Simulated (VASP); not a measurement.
## GaP: single point with PBEsol

The system is GaP.

```
Ga P
1.0
    -3.82963    0.00000    0.00000
    -1.91482   -3.31656    0.00000
     0.00000    0.00000   19.07589
Ga P
6 6
Direct
  0.66667 0.66667 0.76913
  0.00000 0.00000 0.43580
  0.33333 0.33333 0.10247
  0.66667 0.66667 0.89753
  0.00000 0.00000 0.56420
  0.33333 0.33333 0.23087
  0.66667 0.66667 0.39113
  0.00000 0.00000 0.05780
  0.33333 0.33333 0.72446
  0.66667 0.66667 0.27554
  0.00000 0.00000 0.94220
  0.33333 0.33333 0.60887
```

* Program: VASP 6.6.1
* Task: single point
* Functional: PBEsol
* Potentials or basis: VASP PAW PBE potentials, release 64 (Ga_d, P)
* Cutoff: 520 eV
* k mesh: 8 × 8 × 2
* Occupations: gaussian, width 0.05 eV
* Spin: no spin polarisation
* Dipole correction: no
* Further INCAR settings: ALGO = Normal; EDIFF = 1e-07; NBANDS = 66

```yaml
Pressure: -0.1 GPa
Largest_force: 0.010 eV/Å
Band_gap_on_the_k_mesh: 0.69 eV
```

Forces in eV/Å, atoms in the order of the input:
```
Ga   0.000  0.000  0.001
Ga   0.000  0.000  0.001
Ga   0.000  0.000  0.001
Ga   0.000  0.000 -0.001
Ga   0.000  0.000 -0.001
Ga   0.000  0.000 -0.001
P    0.000  0.000 -0.010
P    0.000  0.000 -0.010
P    0.000  0.000 -0.010
P    0.000  0.000  0.010
P    0.000  0.000  0.010
P    0.000  0.000  0.010
```

Levels at points of the mesh, in eV from the valence-band top:
```csv
k point,band 52,band 53,band 54,band 55,band 56,band 57
"(0.00, 0.00, 0.00)",-0.21,0.00,0.00,1.15,1.16,1.16
"(0.50, 0.00, 0.00)",-1.70,-1.28,-0.58,0.69,1.34,1.38
"(0.00, 0.00, 0.50)",-0.07,-0.07,-0.07,1.14,1.14,1.18
"(0.50, 0.00, 0.50)",-1.42,-1.30,-1.30,1.02,1.02,1.50
```

Run time: 8.5 min on 1 thread of Intel(R) Xeon(R) Platinum 8259CL CPU @ 2.50GHz (Skylake/Cascade Lake), on a shared host, peak memory 0.44 GiB.

Caveat: semilocal functionals underestimate gaps, and a narrow one can read as zero; the PAW data sets were made with another functional, which shifts forces and pressure a little. A k mesh can miss the band edges.
